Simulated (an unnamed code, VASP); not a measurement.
# One calculation of MgSe, two programs

```xyz
2
Lattice="0.0000 2.9974 2.9974 2.9974 0.0000 2.9974 2.9974 2.9974 0.0000" Properties=species:S:1:pos:R:3 pbc="T T T"
Mg    0.0000    0.0000    0.0000
Se    4.4961    4.4961    4.4961
```

Alike in both runs: functional PBE; k mesh 8 × 8 × 8; occupations gaussian, width 0.02 eV; no spin polarisation.

The unnamed code relaxed the structure, and its values are those at the end. VASP's run is a single point on that final structure, the one shown.

|  | VASP | unnamed code |
| --- | --- | --- |
| version | VASP 6.6.1 | unnamed code |
| potentials or method | VASP PAW PBE potentials, release 64 (Mg, Se), cutoff 600 eV | scalar-relativistic, plane waves, PAW |
| valence electrons in the cell | 8 | 26 |

```csv
,VASP,unnamed code,unnamed code less VASP
gap on the k mesh at the Fermi level (eV),2.54,2.54,+0.008
least direct gap on the mesh (eV),2.54,2.54,+0.008
pressure (GPa),0.0,0.0,+0.05
```

VASP's potentials hold 8 valence electrons a cell and the unnamed code's 26, so a difference there can come from the potentials and not from the codes.

Cost of the runs:

- unnamed code: 9.8 s of wall time on 1 thread of an Intel Xeon at 2.3 GHz, started by `dft run input.yaml --threads 1 --pin off --max-ram 2304MiB --backend cpu --events-out ev --progress --plain --runs-dir out`.

Each time is that of a single run on a host shared with other jobs, which can slow it. The unnamed code's time covers its whole relaxation, of 3 steps. The unnamed code was a development build. These times show the scale of the cost.
